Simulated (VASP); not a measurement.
The system is Sn4Se3S.

```xyz
8
Lattice="0.0226 -4.1796 -0.0024 -0.0194 2.0932 5.8790 -8.5594 0.0452 0.0115" Properties=species:S:1:pos:R:3 pbc="T T T"
Sn    0.0953    0.0997    1.3835
Sn   -4.2603   -0.1794    1.5958
Sn   -2.2076   -2.0944    4.3443
Sn   -6.0876   -2.0516    4.7436
Se   -0.1945   -0.0074    4.2770
Se   -2.4012   -2.3343    1.5891
Se   -6.3559   -2.1163    1.6730
S    -4.2537    0.4737    3.9344
```

```yaml
Program: VASP 6.6.1
Task: relaxation of cell and atoms
Functional: PBE
Potentials_or_basis: VASP PAW PBE potentials, release 64 (Sn_d, Se, S)
Cutoff: 600 eV
k_mesh: 4 × 4 × 2
Occupations: gaussian, width 0.1 eV
Spin: no spin polarisation
```

At the start: pressure 2.4 GPa; volume 26.28 Å³/atom.

Task: Where does the relaxation end?

Result: Over 22 steps the energy falls by 145.1 meV/atom and the volume is 27.63 Å³/atom (+5.1 %); space group P1 (No. 1, to 0.1 Å) before, Cm (No. 8, to 0.1 Å).

The path:
```
step  energy change (eV)  largest force (eV/Å)  pressure (GPa)  volume (Å³)
   1              0.0000                2.2464            2.39       210.27
   2             -0.4676                1.1216           -1.43       222.36
   3             -0.4854                0.9619           -2.08       225.32
   4             -0.7665                0.8218           -0.69       218.02
   5             -0.8664                0.6522            1.28       210.73
   6             -1.0227                0.4721            0.72       212.87
   7             -1.0356                0.5050            0.65       213.66
   8             -1.0944                0.3745           -0.47       218.50
   9             -1.0964                0.3572           -0.74       219.70
  10             -1.1281                0.1562            0.24       217.04
  11             -1.1281                0.1564            0.26       217.04
  12             -1.1383                0.1235            0.12       218.38
  13             -1.1407                0.1246            0.02       219.52
  14             -1.1491                0.0878           -0.12       220.73
  15             -1.1514                0.1177           -0.22       221.74
  16             -1.1546                0.0957            0.22       220.31
  17             -1.1547                0.0879            0.17       220.51
  18             -1.1581                0.0538            0.07       221.11
  19             -1.1588                0.0667           -0.01       221.60
  20             -1.1597                0.0350           -0.11       221.69
  21             -1.1598                0.0374           -0.10       221.70
  22             -1.1604                0.0225            0.03       221.04
```

Final structure:
```
CELL_PARAMETERS angstrom
0.00014 -4.21273 0.02181
-0.00535 2.07852 5.96288
-8.78363 0.00365 0.01087
ATOMIC_POSITIONS crystal
Sn 0.13539 0.25772 0.98504
Sn 0.13426 0.25772 0.48762
Sn 0.86841 0.74839 0.23519
Sn 0.86695 0.74767 0.71731
Se 0.35466 0.71633 0.01732
Se 0.64805 0.28929 0.27037
Se 0.64947 0.29039 0.76724
S 0.34281 0.69248 0.51991
```

Time and hardware: the PBE cell relaxation behind this (8 atoms in its input) needed 71 min of wall time on one MPI rank of Intel Xeon 6975P-C (Granite Rapids). Launch command: `mpirun -np 1 vasp_std > vasp.out`. The host was shared with other jobs, which can slow a run.
